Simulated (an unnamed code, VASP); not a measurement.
**Na3Ti: VASP beside the unnamed code**

```
Na Ti
1.0
     4.84170    0.00000    0.00000
     0.00000    4.84170    0.00000
     0.00000    0.00000    4.84170
Na Ti
3 1
Direct
  0.00000 0.50000 0.50000
  0.50000 0.00000 0.50000
  0.50000 0.50000 0.00000
  0.00000 0.00000 0.00000
```

Alike in both runs: functional PBE; k mesh 4 × 4 × 4; occupations gaussian, width 0.1 eV; no spin polarisation.

The unnamed code relaxed the structure, and its values are those at the end. VASP's run is a single point on that final structure, the one shown.

|  | VASP | unnamed code |
| --- | --- | --- |
| version | VASP 6.6.1 | unnamed code |
| potentials or method | VASP PAW PBE potentials, release 64 (Na_pv, Ti_sv) | scalar-relativistic, plane waves, PAW |
| plane-wave cutoff (eV) | 520 | 420 |
| valence electrons in the cell | 33 | 39 |

```csv
,VASP,unnamed code,unnamed code less VASP
gap on the k mesh at the Fermi level (eV),none,none,-
pressure (GPa),0.0,0.0,0.00
```

A gap of «none» marks a metal or a gap that the smearing closes. VASP's potentials hold 33 valence electrons a cell and the unnamed code's 39, so a difference there can come from the potentials and not from the codes.

Run times:

- unnamed code: 9.5 s of wall time on 1 thread of an Arm Neoverse V2, started by `dft run input.yaml --threads 1 --pin off --max-ram 2560MiB --backend cpu --events-out ev --progress --plain --runs-dir out`.

Each time is that of a single run on a shared host, so it is rough. The unnamed code's time covers its whole relaxation, of 8 steps. The unnamed code was a development build. These times show the scale of the cost.
